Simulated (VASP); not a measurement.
Crystal: PtICl.

```xyz
3
Lattice="4.3268 0.0000 0.0000 -2.1634 3.7471 0.0000 0.0000 0.0000 6.6608" Properties=species:S:1:pos:R:3 pbc="T T T"
Pt    0.0000    2.4981    4.9692
I     0.0000    0.0000    0.6780
Cl    0.0000    2.4981    2.3981
```

```yaml
Program: VASP 6.6.1
Task: relaxation of cell and atoms
Functional: PBE
Potentials_or_basis: VASP PAW PBE potentials, release 64 (Pt, I, Cl)
Cutoff: 600 eV
k_mesh: 4 × 4 × 2
Occupations: gaussian, width 0.15 eV
Spin: no spin polarisation
```

At the start: pressure -5.4 GPa; volume 36.00 Å³/atom.

Question: How do energy, volume and symmetry change on relaxing?

Answer: Over 27 steps the energy falls by 1084.7 meV/atom and the volume is 30.05 Å³/atom (-16.5 %); space group P3m1 (No. 156, to 0.05 Å).

The path:
| step | energy change (eV) | largest force (eV/Å) | pressure (GPa) | volume (Å³) |
| --- | --- | --- | --- | --- |
| 1 | 0.0000 | 3.0529 | -5.39 | 107.99 |
| 2 | -1.4025 | 3.1111 | 0.44 | 89.72 |
| 3 | -1.4024 | 3.2741 | 0.71 | 89.43 |
| 4 | -2.1439 | 2.4431 | 2.20 | 83.60 |
| 5 | -2.3292 | 1.7027 | 7.04 | 79.04 |
| 6 | -2.4580 | 1.2762 | -1.18 | 91.13 |
| 7 | -2.5716 | 0.9809 | 1.36 | 85.00 |
| 8 | -2.6478 | 0.6814 | -0.63 | 89.58 |
| 9 | -2.6702 | 0.8286 | -2.02 | 94.24 |
| 10 | -2.7295 | 0.9287 | -1.13 | 94.31 |
| 11 | -2.7605 | 1.9754 | 0.36 | 94.39 |
| 12 | -2.7928 | 2.0781 | 0.57 | 94.54 |
| 13 | -2.8645 | 2.1299 | 1.26 | 95.00 |
| 14 | -2.8549 | 2.4640 | 2.55 | 95.86 |
| 15 | -2.9399 | 1.4209 | 0.78 | 97.86 |
| 16 | -2.9545 | 0.8592 | -0.39 | 99.43 |
| 17 | -2.9546 | 0.8980 | -0.30 | 99.30 |
| 18 | -2.9727 | 0.8812 | -0.35 | 98.89 |
| 19 | -3.0256 | 0.8363 | -0.48 | 97.65 |
| 20 | -3.1234 | 0.7613 | -0.58 | 95.19 |
| 21 | -3.2415 | 0.4642 | 0.30 | 90.30 |
| 22 | -3.2411 | 0.4131 | 0.64 | 89.51 |
| 23 | -3.2423 | 0.4421 | 0.47 | 89.90 |
| 24 | -3.2445 | 0.2912 | -0.60 | 90.97 |
| 25 | -3.2531 | 0.0950 | -0.16 | 90.45 |
| 26 | -3.2531 | 0.0948 | -0.08 | 90.44 |
| 27 | -3.2540 | 0.0598 | 0.07 | 90.15 |

Final structure:
```
Pt I Cl
1.0
     4.52148    0.00000    0.00000
    -2.26074    3.91571    0.00000
     0.00000    0.00000    5.09178
Pt I Cl
1 1 1
Direct
  0.33333 0.66667 0.86601
  0.00000 0.00000 0.95275
  0.33333 0.66667 0.38908
```

Caveat: the k points lie up to 0.62 Å⁻¹ apart in the final cell; the volume moved by over 15 % at a fixed basis, so the end points are rough; the relaxation stopped at a loose force limit of 0.08 eV/Å, so its end isn't a converged minimum.

The PBE cell relaxation behind this (3 atoms in its input) took 12 min on one MPI rank of Intel Xeon 8259CL. Command: `mpirun -np 1 vasp_std > vasp.out`. The host was shared with other jobs.
